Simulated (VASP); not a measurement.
# LaPRuO (P4/nmm) in VASP: single point with PBEsol

Aim: the single point of LaPRuO with PBEsol.

Program: VASP 6.6.1. These are calculated values, not measurements. Logs are shortened: lines on timing, memory, paths and dates and some standing lists are left out, and cuts for length are marked.

## 1. The cell of the first run

Symmetry: P4/nmm, No. 129, tetragonal system. Conventional cell: a = 4.022 Å, b = 4.022 Å, c = 8.351 Å, α = 90.00°, β = 90.00°, γ = 90.00°. Within 3.1 Å of La (site symmetry 4mm) lie 4 O at 2.35 Å. P (site symmetry 4mm) has 4 Ru at 2.32 Å within 3.1 Å. Within 3.1 Å of Ru (site symmetry -4m2) lie 4 P at 2.32 Å and 4 Ru at 2.84 Å. Within 3.1 Å of O (site symmetry -4m2) lie 4 La at 2.35 Å and 4 O at 2.84 Å.

## 2. Single point, PBEsol

INCAR

```
SYSTEM = LaPRuO
  PREC = Accurate
  ENCUT = 520
  EDIFF = 1E-6
  ISMEAR = 0
  SIGMA = 0.1
  LREAL = .False.
  LASPH = .True.
  NELM = 80
  ALGO = Normal
  ISIF = 2
  LWAVE = .False.
  LCHARG = .True.
  GGA = PS
  LELF = .True.
  LVHAR = .True.
  NBANDS = 46
```

KPOINTS

```
regular mesh
0
Gamma
  10 10 4
  0 0 0
```

POSCAR

```
LaPRuO
1.0
    4.0220091369      0.0000000000      0.0000000000
    0.0000000000      4.0220091369      0.0000000000
    0.0000000000      0.0000000000      8.3509001632
La P Ru O
2 2 2 2
Direct
    0.0000000000      0.5000000000      0.8541157959
    0.5000000000      0.0000000000      0.1458842041
    0.5000000000      0.0000000000      0.6373427773
    0.0000000000      0.5000000000      0.3626572227
    0.0000000000      0.0000000000      0.5000000000
    0.5000000000      0.5000000000      0.5000000000
    0.5000000000      0.5000000000      0.0000000000
    0.0000000000      0.0000000000      0.0000000000
```

Potentials or basis: VASP PAW PBE potentials, release 64 (La, P, Ru_pv, O).

Command:

```console
$ cat potpaw_PBE.64/La/POTCAR potpaw_PBE.64/P/POTCAR potpaw_PBE.64/Ru_pv/POTCAR potpaw_PBE.64/O/POTCAR > POTCAR
$ mpirun -np 1 vasp_std > vasp.out
```

OUTCAR:

```text
SYSTEM = LaPRuO
   PREC = Accurate
   ENCUT = 520
   EDIFF = 1E-6
   ISMEAR = 0
   LREAL = .False.
   LASPH = .True.
   NELM = 80
   ISIF = 2
   GGA = PS

 ion  position               nearest neighbor table
   1  0.000  0.500  0.854-   7 2.35   8 2.35   8 2.35   7 2.35
   2  0.500  0.000  0.146-   7 2.35   8 2.35   7 2.35   8 2.35
   3  0.500  0.000  0.637-   5 2.32   6 2.32   6 2.32   5 2.32
   4  0.000  0.500  0.363-   5 2.32   6 2.32   5 2.32   6 2.32
   5  0.000  0.000  0.500-   3 2.32   4 2.32   4 2.32   3 2.32   6 2.84   6 2.84   6 2.84   6 2.84

   6  0.500  0.500  0.500-   3 2.32   4 2.32   3 2.32   4 2.32   5 2.84   5 2.84   5 2.84   5 2.84

   7  0.500  0.500  0.000-   1 2.35   2 2.35   2 2.35   1 2.35
   8  0.000  0.000  0.000-   1 2.35   2 2.35   1 2.35   2 2.35

  LATTYP: Found a simple tetragonal cell.
 ALAT       =     4.0220091369
 C/A-ratio  =     2.0763006445

  Lattice vectors:

 A1 = (   4.0220091369,   0.0000000000,   0.0000000000)
 A2 = (   0.0000000000,   4.0220091369,   0.0000000000)
 A3 = (   0.0000000000,   0.0000000000,   8.3509001632)

Analysis of symmetry for initial positions (statically):
=====================================================================
 Subroutine PRICEL returns:
 Original cell was already a primitive cell.

 Routine SETGRP: Setting up the symmetry group for a
 simple tetragonal supercell.

 Subroutine GETGRP returns: Found 16 space group operations
 (whereof  8 operations were pure point group operations)
 out of a pool of 16 trial point group operations.

The static configuration has the point symmetry D_2d.
 The point group associated with its full space group is D_4h.

Analysis of symmetry for dynamics (positions and initial velocities):
=====================================================================
 Subroutine PRICEL returns:
 Original cell was already a primitive cell.

 Routine SETGRP: Setting up the symmetry group for a
 simple tetragonal supercell.

 Subroutine GETGRP returns: Found 16 space group operations
 (whereof  8 operations were pure point group operations)
 out of a pool of 16 trial point group operations.

The dynamic configuration has the point symmetry D_2d.
 The point group associated with its full space group is D_4h.

 Subroutine INISYM returns: Found 16 space group operations
 (whereof  8 operations are pure point group operations),
 and found     1 'primitive' translations

[... 105 lines left out ...]
   NELM   =     80;   NELMIN=  2; NELMDL= -5     # of ELM steps
   EDIFF  = 0.1E-05   stopping-criterion for ELM
   LREAL  =      F    real-space projection
   EDIFFG = 0.1E-04   stopping-criterion for IOM
   NSW    =      0    number of steps for IOM
   IBRION =     -1    ionic relax: 0-MD 1-quasi-New 2-CG
   NFREE  =      0    steps in history (QN), initial steepest desc. (CG)
   ISIF   =      2    stress and relaxation
   ISYM   =      2    0-nonsym 1-usesym 2-fastsym
   POTIM  = 0.5000    time-step for ionic-motion
   TEBEG  =    0.0;   TEEND  =   0.0 temperature during run
   PSTRESS=    0.0 pullay stress
   NELECT =      72.0000    total number of electrons
   NUPDOWN=      -1.0000    fix difference up-down
   EMIN   =  10.00;   EMAX   =-10.00  energy-range for DOS
   EFERMI =   0.00;   METHOD = LEGACY
   ISMEAR =     0;   SIGMA  =   0.10  broadening in eV -4-tet -1-fermi 0-gaus
   EFERMI_NEDOS =   21; number of points for ismear=-14 and -15
   IALGO  =     38    algorithm
   IMIX   =      4    mixing-type and parameters
     AMIX     =   0.40;   BMIX     =  1.00
     AMIX_MAG =   1.60;   BMIX_MAG =  1.00
  volume/ion in A,a.u.               =      16.89       113.95
  Fermi-wavevector in a.u.,A,eV,Ry     =   1.327331  2.508292 23.970843  1.761807
  Thomas-Fermi vector in A             =   2.456651
   LORBIT       =      0    0 simple, 1 ext, 2 COOP (PROOUT), +10 PAW based schemes
   GGA     = PS    functional components
   LHFCALC =     F    Hartree Fock is set to
   AEXX    =    0.0000 exact exchange contribution
   IVDW    =     0    specifies the selected vdW correction
   LEPSILON=     F    determine dielectric tensor
   LRPA    =     F    only Hartree local field effects (RPA)
 non-spin polarized calculation
 Gauss-broadening in eV      SIGMA  =   0.10
  energy-cutoff  :      520.00
  volume of cell :      135.09
 maximum number of plane-waves:      3687
 NGX is ok and might be reduce to    30
   NGX = 15   NGY = 15   NGZ = 31

 number of electron      71.9999984 magnetization

 Free energy of the ion-electron system (eV)
  ---------------------------------------------------
  ext. energy  EPLUGINS =         0.00000000
  ---------------------------------------------------
  free energy    TOTEN  =       -69.79088644 eV

  energy without entropy =      -69.77646389  energy(sigma->0) =      -69.78367517

 E-fermi :   8.8702     XC(G=0): -11.3607

 val. band max:        8.8653064607   @ k =   0.1000   0.0000   0.5000
 cond. band min:       8.8733485565   @ k =   0.1000   0.1000   0.2500
 fundamental gap:      0.0080420959
 Fermi energy:         8.8701598580

 k-point     1 :       0.0000    0.0000    0.0000
  band No.  band energies     occupation
      1     -33.7337      2.00000
      2     -33.7337      2.00000
      3     -33.4254      2.00000
      4     -33.4254      2.00000
      5     -33.3487      2.00000
      6     -33.2691      2.00000
[... 1165 lines left out ...]
     45      12.2261      0.00000
     46      12.2948      0.00000

 [... further k-points ...]
[... 5 lines left out ...]
  --------------------------------------------------------------------------------------
  -------------------------------------------------------------------------------------
  Total       -0.0417354     -0.0417354     -0.1006921      0.0000000     -0.0000000      0.0000000
  in kB       -0.4949894     -0.4949894     -1.1942263      0.0000000     -0.0000000      0.0000000
  external PRESSURE =      -0.7280684 kB  Pullay stress =       0.0000000 kB

 VOLUME and BASIS-vectors are now :
 -----------------------------------------------------------------------------
  energy-cutoff  :      520.00
  volume of cell :      135.09
      direct lattice vectors                 reciprocal lattice vectors
     4.022009137  0.000000000  0.000000000     0.248631956  0.000000000  0.000000000
     0.000000000  4.022009137  0.000000000     0.000000000  0.248631956  0.000000000
     0.000000000  0.000000000  8.350900163     0.000000000  0.000000000  0.119747570

 POSITION                                       TOTAL-FORCE (eV/Angst)
 -----------------------------------------------------------------------------------
      0.00000      2.01100      7.13264         0.000000     -0.000000     -0.000818
      2.01100      0.00000      1.21826        -0.000000     -0.000000      0.000818
      2.01100      0.00000      5.32239        -0.000000     -0.000000      0.021268
      0.00000      2.01100      3.02851        -0.000000     -0.000000     -0.021268
      0.00000      0.00000      4.17545        -0.000000     -0.000000      0.000000
      2.01100      2.01100      4.17545        -0.000000      0.000000      0.000000
      2.01100      2.01100      0.00000        -0.000000      0.000000      0.000000
      0.00000      0.00000      0.00000        -0.000000     -0.000000      0.000000
 -----------------------------------------------------------------------------------
    total drift:                                0.000000      0.000000      0.000000

  FREE ENERGIE OF THE ION-ELECTRON SYSTEM (eV)
  ---------------------------------------------------
  free  energy   TOTEN  =       -69.7908864382 eV

  energy  without entropy=      -69.7764638934  energy(sigma->0) =      -69.78367517
```

OSZICAR:

```text
N       E                     dE             d eps       ncg     rms          rms(c)
DAV:   1     0.908465679169E+03    0.90847E+03   -0.31231E+04  6536   0.231E+03
DAV:   2     0.130510736981E+03   -0.77795E+03   -0.73545E+03  6348   0.485E+02
DAV:   3    -0.440781863203E+02   -0.17459E+03   -0.16753E+03  8642   0.219E+02
DAV:   4    -0.736500202513E+02   -0.29572E+02   -0.28019E+02 10410   0.748E+01
DAV:   5    -0.764669902680E+02   -0.28170E+01   -0.27403E+01 10696   0.229E+01    0.283E+01
DAV:   6    -0.708639522745E+02    0.56030E+01   -0.77399E+01  9200   0.400E+01    0.111E+01
DAV:   7    -0.698868431513E+02    0.97711E+00   -0.19084E+01  9906   0.274E+01    0.943E+00
DAV:   8    -0.698386799617E+02    0.48163E-01   -0.26303E+00  9528   0.977E+00    0.326E+00
DAV:   9    -0.697873996436E+02    0.51280E-01   -0.36414E-01 10440   0.350E+00    0.636E-01
DAV:  10    -0.697906510429E+02   -0.32514E-02   -0.50456E-02  9648   0.111E+00    0.318E-01
DAV:  11    -0.697907444512E+02   -0.93408E-04   -0.93282E-03 10720   0.560E-01    0.106E-01
DAV:  12    -0.697909045973E+02   -0.16015E-03   -0.17060E-03  9040   0.210E-01    0.562E-02
DAV:  13    -0.697908826850E+02    0.21912E-04   -0.38363E-04 10664   0.126E-01    0.209E-02
DAV:  14    -0.697908866045E+02   -0.39195E-05   -0.58654E-05  8536   0.384E-02    0.940E-03
DAV:  15    -0.697908864382E+02    0.16628E-06   -0.94365E-06  8840   0.200E-02
   1 F= -.69790886E+02 E0= -.69783675E+02  d E =-.144225E-01
```

stdout:

```text
POSCAR found type information on POSCAR LaP RuO
 POSCAR found :  4 types and       8 ions
 scaLAPACK will be used
 -----------------------------------------------------------------------------
|                                                                             |
|                                                                             |
|     You enforced a specific xc type in the INCAR file but a different       |
|     I HOPE YOU KNOW WHAT YOU ARE DOING!                                     |
|                                                                             |
 -----------------------------------------------------------------------------

 LDA part: xc-table for (Slater+PW92), standard interpolation
 POSCAR, INCAR and KPOINTS ok, starting setup
 FFT: planning ... GRIDC
 FFT: planning ... GRID_SOFT
 FFT: planning ... GRID
 WAVECAR not read
 entering main loop
```

It took 6.3 min on 1 thread of AMD EPYC 7R43 (Zen 3), shared host; peak memory 0.47 GiB.

Results:

```yaml
Free_energy: -69.7909 eV
Pressure: -0.1 GPa
Largest_force: 0.021 eV/Å
Band_gap_on_the_k_mesh: zero (bands 36 and 37 overlap by 1.02 eV)
```

Forces in eV/Å, atoms in the order of the input:
```
La   0.000  0.000 -0.001
La   0.000  0.000  0.001
P    0.000  0.000  0.021
P    0.000  0.000 -0.021
Ru   0.000  0.000  0.000
Ru   0.000  0.000  0.000
O    0.000  0.000  0.000
O    0.000  0.000  0.000
```

Caveat: the PAW data sets were made with another functional, which shifts forces and pressure a little; spin-orbit coupling is left out, which moves the levels of the heavy elements.
